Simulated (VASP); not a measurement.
# Pt (P6_3/mmc) in VASP: a series of runs, part 2 of 2

VASP 6.6.1. The steps go on from the part before.

## Step 3: Relaxation of cell and atoms, LDA

The input, INCAR:

```
ALGO = Normal
EDIFF = 1E-7
EDIFFG = -0.05
ENCUT = 500
GGA_COMPAT = F
IBRION = 2
ISIF = 3
ISMEAR = 0
LASPH = T
LCHARG = F
LREAL = F
LWAVE = F
NELM = 120
NELMIN = 4
NSW = 100
PREC = Accurate
SIGMA = 0.1
```

The input, KPOINTS:

```
k-points
0
Gamma
  12 12 4
```

The input, POSCAR:

```
Pt
1.0
    2.7606656158      0.0000000000      0.0000000000
   -1.3803328079      2.3908065546      0.0000000000
    0.0000000000      0.0000000000      4.7921340000
Pt
2
Direct
    0.6666666700      0.3333333300      0.7500000000
    0.3333333300      0.6666666700      0.2500000000
```

Potentials or basis: VASP PAW LDA potentials, release 64 (Pt).

The run is started by

```
cat potpaw_LDA.64/Pt/POTCAR > POTCAR
mpirun -np 1 vasp_std > vasp.out
```

OUTCAR:

```text
EDIFF = 1E-7
   EDIFFG = -0.05
   ENCUT = 500
   IBRION = 2
   ISIF = 3
   ISMEAR = 0
   LASPH = T
   LREAL = F
   NELM = 120
   NELMIN = 4
   NSW = 100
   PREC = Accurate

 ion  position               nearest neighbor table
   1  0.667  0.333  0.750-   2 2.88   2 2.88   2 2.88   2 2.88   2 2.88   2 2.88
   2  0.333  0.667  0.250-   1 2.88   1 2.88   1 2.88   1 2.88   1 2.88   1 2.88

  LATTYP: Found a hexagonal cell.
 ALAT       =     2.7606656158
 C/A-ratio  =     1.7358618054

  Lattice vectors:

 A1 = (   2.7606656158,   0.0000000000,   0.0000000000)
 A2 = (  -1.3803328079,   2.3908065546,   0.0000000000)
 A3 = (   0.0000000000,   0.0000000000,   4.7921340000)

Analysis of symmetry for initial positions (statically):
=====================================================================
 Subroutine PRICEL returns:
 Original cell was already a primitive cell.

 Routine SETGRP: Setting up the symmetry group for a
 hexagonal supercell.

 Subroutine GETGRP returns: Found 24 space group operations
 (whereof 12 operations were pure point group operations)
 out of a pool of 24 trial point group operations.

The static configuration has the point symmetry D_3d.
 The point group associated with its full space group is D_6h.

Analysis of symmetry for dynamics (positions and initial velocities):
=====================================================================
 Subroutine PRICEL returns:
 Original cell was already a primitive cell.

 Routine SETGRP: Setting up the symmetry group for a
 hexagonal supercell.

 Subroutine GETGRP returns: Found 24 space group operations
 (whereof 12 operations were pure point group operations)
 out of a pool of 24 trial point group operations.

The dynamic configuration has the point symmetry D_3d.
 The point group associated with its full space group is D_6h.

 Subroutine INISYM returns: Found 24 space group operations
 (whereof 12 operations are pure point group operations),
 and found     1 'primitive' translations

----------------------------------------------------------------------------------------

                                     Primitive cell

  volume of cell :      31.6291

  direct lattice vectors                    reciprocal lattice vectors
     2.760665616  0.000000000  0.000000000     0.362231483  0.209134444  0.000000000
    -1.380332808  2.390806555  0.000000000     0.000000000  0.418268888  0.000000000
     0.000000000  0.000000000  4.792134000     0.000000000  0.000000000  0.208675300

  length of vectors
     2.760665616  2.760665616  4.792134000     0.418268888  0.418268888  0.208675300

  position of ions in fractional coordinates (direct lattice)
     0.666666670  0.333333330  0.750000000
     0.333333330  0.666666670  0.250000000

  ion indices of the primitive-cell ions
   primitive index   ion index
                 1           1
                 2           2

----------------------------------------------------------------------------------------
[... 59 lines left out ...]
   NGXF,Y,Z  is equivalent  to a cutoff of  24.09, 24.09, 24.98 a.u.
 SYSTEM =  unknown system
   PREC   = accura    normal or accurate (medium, high low for compatibility)
   ISTART =      0    job   : 0-new  1-cont  2-samecut
   ICHARG =      2    charge: 1-file 2-atom 10-const
   ISPIN  =      1    spin polarized calculation?
   LNONCOLLINEAR =      F non collinear calculations
   LSORBIT =      F    spin-orbit coupling
   LASPH  =      T    aspherical Exc in radial PAW
   ENCUT  =  500.0 eV  36.75 Ry    6.06 a.u.   5.03  5.03  8.74*2*pi/ulx,y,z
   NELM   =    120;   NELMIN=  4; NELMDL= -5     # of ELM steps
   EDIFF  = 0.1E-06   stopping-criterion for ELM
   LREAL  =      F    real-space projection
   EDIFFG = -.5E-01   stopping-criterion for IOM
   NSW    =    100    number of steps for IOM
   IBRION =      2    ionic relax: 0-MD 1-quasi-New 2-CG
   NFREE  =      1    steps in history (QN), initial steepest desc. (CG)
   ISIF   =      3    stress and relaxation
   ISYM   =      2    0-nonsym 1-usesym 2-fastsym
   POTIM  = 0.5000    time-step for ionic-motion
   TEBEG  =    0.0;   TEEND  =   0.0 temperature during run
   PSTRESS=    0.0 pullay stress
   NELECT =      20.0000    total number of electrons
   NUPDOWN=      -1.0000    fix difference up-down
   EMIN   =  10.00;   EMAX   =-10.00  energy-range for DOS
   EFERMI =   0.00;   METHOD = LEGACY
   ISMEAR =     0;   SIGMA  =   0.10  broadening in eV -4-tet -1-fermi 0-gaus
   EFERMI_NEDOS =   21; number of points for ismear=-14 and -15
   IALGO  =     38    algorithm
   IMIX   =      4    mixing-type and parameters
     AMIX     =   0.40;   BMIX     =  1.00
     AMIX_MAG =   1.60;   BMIX_MAG =  1.00
  volume/ion in A,a.u.               =      15.81       106.72
  Fermi-wavevector in a.u.,A,eV,Ry     =   1.405149  2.655347 26.863944  1.974444
  Thomas-Fermi vector in A             =   2.527639
   LORBIT       =      0    0 simple, 1 ext, 2 COOP (PROOUT), +10 PAW based schemes
   GGA     = CA    functional components
   LHFCALC =     F    Hartree Fock is set to
   AEXX    =    0.0000 exact exchange contribution
   IVDW    =     0    specifies the selected vdW correction
   LEPSILON=     F    determine dielectric tensor
   LRPA    =     F    only Hartree local field effects (RPA)
 conjugate gradient relaxation of ions
 non-spin polarized calculation
 Gauss-broadening in eV      SIGMA  =   0.10
  energy-cutoff  :      500.00
  volume of cell :       31.63
 maximum number of plane-waves:       825
   NGX = 11   NGY = 11   NGZ = 17

--------------------------------------- Ionic step        1  -------------------------------------------

 number of electron      19.9999999 magnetization

 Free energy of the ion-electron system (eV)
  ---------------------------------------------------
  ext. energy  EPLUGINS =         0.00000000
  ---------------------------------------------------
  free energy    TOTEN  =       -14.76629799 eV

  energy without entropy =      -14.73366980  energy(sigma->0) =      -14.74998390

------------------------ aborting loop because EDIFF is reached ----------------------------------------

  FORCE on cell =-STRESS in cart. coord.  units (eV):
  Direction    XX          YY          ZZ          XY          YZ          ZX
  --------------------------------------------------------------------------------------
  -------------------------------------------------------------------------------------
  Total       -2.9686882     -2.9686882     -2.8704738      0.0000000      0.0000000     -0.0000000
  in kB     -150.3792680   -150.3792680   -145.4042093      0.0000000      0.0000000     -0.0000000
  external PRESSURE =    -148.7209151 kB  Pullay stress =       0.0000000 kB
[... 167 lines left out ...]
--------------------------------------- Ionic step        6  -------------------------------------------

 number of electron      20.0000001 magnetization

 Free energy of the ion-electron system (eV)
  ---------------------------------------------------
  ext. energy  EPLUGINS =         0.00000000
  ---------------------------------------------------
  free energy    TOTEN  =       -14.85509162 eV

  energy without entropy =      -14.82398155  energy(sigma->0) =      -14.83953658

 E-fermi :  11.3208     XC(G=0): -13.7482

 val. band max:       11.3009788076   @ k =   0.2500   0.0833   0.5000
 cond. band min:      11.3364354389   @ k =   0.2500  -0.0000   0.0000
 fundamental gap:      0.0354566313
 Fermi energy:        11.3208243178

 k-point     1 :       0.0000    0.0000    0.0000
  band No.  band energies     occupation
      1       0.9832      2.00000
      2       3.6818      2.00000
      3       7.0188      2.00000
      4       7.5659      2.00000
      5       7.5659      2.00000
      6       7.9794      2.00000
      7       7.9794      2.00000
      8       9.3210      2.00000
      9       9.3210      2.00000
     10      10.3844      2.00000
     11      11.1015      1.99807
     12      11.1015      1.99807
     13      16.4467      0.00000
     14      26.3062      0.00000
[... 377 lines left out ...]
      1       3.9995      2.00000
      2       4.8470      2.00000
      3       5.8449      2.00000
      4       6.3638      2.00000
      5       7.8699      2.00000
      6       8.4764      2.00000
      7       8.7838      2.00000
      8      10.1633      2.00000
      9      10.2175      2.00000
     10      10.5049      2.00000
     11      11.1419      1.98859
     12      14.0140      0.00000
     13      19.9750      0.00000
     14      22.3822      0.00000

 [... further k-points ...]

------------------------ aborting loop because EDIFF is reached ----------------------------------------

  FORCE on cell =-STRESS in cart. coord.  units (eV):
  Direction    XX          YY          ZZ          XY          YZ          ZX
  --------------------------------------------------------------------------------------
  -------------------------------------------------------------------------------------
  Total        0.0583895      0.0583895     -0.0671231     -0.0000000     -0.0000000      0.0000000
  in kB        3.1365958      3.1365958     -3.6057476     -0.0000000     -0.0000000      0.0000000
  external PRESSURE =       0.8891480 kB  Pullay stress =       0.0000000 kB
[... 17 lines left out ...]
  FREE ENERGIE OF THE ION-ELECTRON SYSTEM (eV)
  ---------------------------------------------------
  free  energy   TOTEN  =       -14.8550916158 eV

  energy  without entropy=      -14.8239815476  energy(sigma->0) =      -14.83953658

 reached required accuracy - stopping structural energy minimisation
```

OSZICAR:

```text
N       E                     dE             d eps       ncg     rms          rms(c)
DAV:   1     0.101983185331E+03    0.10198E+03   -0.10552E+04  1596   0.134E+03
DAV:   2    -0.137934321865E+02   -0.11578E+03   -0.11133E+03  1812   0.272E+02
DAV:   3    -0.156509074468E+02   -0.18575E+01   -0.18373E+01  1926   0.362E+01
[... 47 lines left out ...]
DAV:   2    -0.148555684815E+02    0.25212E-02   -0.22094E-03  1734   0.438E-01    0.114E-01
DAV:   3    -0.148551215755E+02    0.44691E-03   -0.63100E-04  1788   0.201E-01    0.639E-02
DAV:   4    -0.148550923047E+02    0.29271E-04   -0.41487E-05  1812   0.583E-02    0.749E-03
DAV:   5    -0.148550916007E+02    0.70396E-06   -0.22271E-06  1800   0.126E-02    0.330E-03
DAV:   6    -0.148550916158E+02   -0.15072E-07   -0.82600E-08   864   0.278E-03
   6 F= -.14855092E+02 E0= -.14839537E+02  d E =-.778358E-03
```

It took 70 s on 1 thread of Intel Xeon 8481C, shared host; peak memory 0.15 GiB.

Results:

```yaml
Free_energy: -14.8551 eV
Relaxed_volume: 14.91 Å³/atom
Relaxed_cell: a = 2.712 Å, b = 2.712 Å, c = 4.683 Å, α = 90.00°, β = 90.00°, γ = 120.00°
Space_group_after_relaxing_to_0.1_Å: P6_3/mmc (No. 194)
Energy_gained_by_relaxing: 44.4 meV/atom
Ionic_steps: 6
Pressure_after_relaxing: 0.1 GPa
Band_gap_on_the_k_mesh: zero (bands 10 and 11 overlap by 1.41 eV)
```

The path:
| step | energy change (eV) | largest force (eV/Å) | pressure (GPa) | volume (Å³) |
| --- | --- | --- | --- | --- |
| 1 | 0.0000 | 0.0000 | -14.87 | 31.63 |
| 2 | 0.7976 | 0.0000 | 75.01 | 25.37 |
| 3 | -0.0877 | 0.0000 | -1.10 | 29.96 |
| 4 | -0.0880 | 0.0000 | -0.28 | 29.88 |
| 5 | -0.0880 | 0.0000 | 0.06 | 29.84 |
| 6 | -0.0888 | 0.0000 | 0.09 | 29.83 |

Final structure:
```xyz
2
Lattice="2.7118 0.0000 0.0000 -1.3559 2.3485 0.0000 0.0000 0.0000 4.6832" Properties=species:S:1:pos:R:3 pbc="T T T"
Pt    1.3559    0.7828    3.5124
Pt    0.0000    1.5657    1.1708
```

Levels at points of the mesh, in eV from the Fermi level:
```csv
k point,band 6,band 7,band 8,band 9,band 10,band 11,band 12,band 13,band 14
"(0.00, 0.00, 0.00)",-3.34,-3.34,-2.00,-2.00,-0.94,-0.22,-0.22,5.13,14.99
"(0.50, 0.00, 0.00)",-3.21,-2.90,0.06,0.33,0.56,2.38,3.94,7.55,9.14
"(0.00, 0.00, 0.50)",-3.75,-3.75,-3.75,-0.85,-0.85,-0.85,-0.85,12.43,12.43
"(0.50, 0.00, 0.50)",-1.99,-0.99,-0.99,0.46,0.46,1.69,1.69,6.88,6.88
```

Caveat: spin-orbit coupling is left out, which moves the levels of the heavy elements.

The gap in the log of VASP goes by the Fermi energy; the results here count the filled bands.